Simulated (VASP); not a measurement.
GaPH2, 4 atoms in the cell. The cell holds a slab with vacuum, 4 atoms: a = 3.645 Å, b = 3.645 Å, c = 32.000 Å, α = 90.00°, β = 90.00°, γ = 120.00°. 

```yaml
Program: VASP 6.6.1
Task: single point
Functional: PBE
Dispersion: D3(BJ)
Potentials_or_basis: VASP PAW PBE potentials, release 64 (Ga_d, P, H)
Cutoff: 400 eV
k_mesh: 9 × 9 × 1
Occupations: gaussian, width 0.02 eV
Spin: no spin polarisation
Dipole_correction: yes
Further_INCAR_settings: ALGO = Normal; EDIFF = 1e-06; NBANDS = 18; NELMDL = -8
```

Potentials or basis: VASP PAW PBE potentials, release 64 (Ga_d, P, H).

The run is started by

```bash
$ cat potpaw_PBE.64/Ga_d/POTCAR potpaw_PBE.64/P/POTCAR potpaw_PBE.64/H/POTCAR > POTCAR
$ mpirun -np 1 vasp_std > vasp.out
```

Hardware: 1 thread of Intel(R) Xeon(R) 6975P-C (Granite Rapids), on a shared host.

Question: How long does it take, and how much memory?

Answer: Wall time 54 s on 1 thread of Intel(R) Xeon(R) 6975P-C (Granite Rapids), on a shared host, peak memory 0.37 GiB. Counts: scf iterations 27, k points 12.
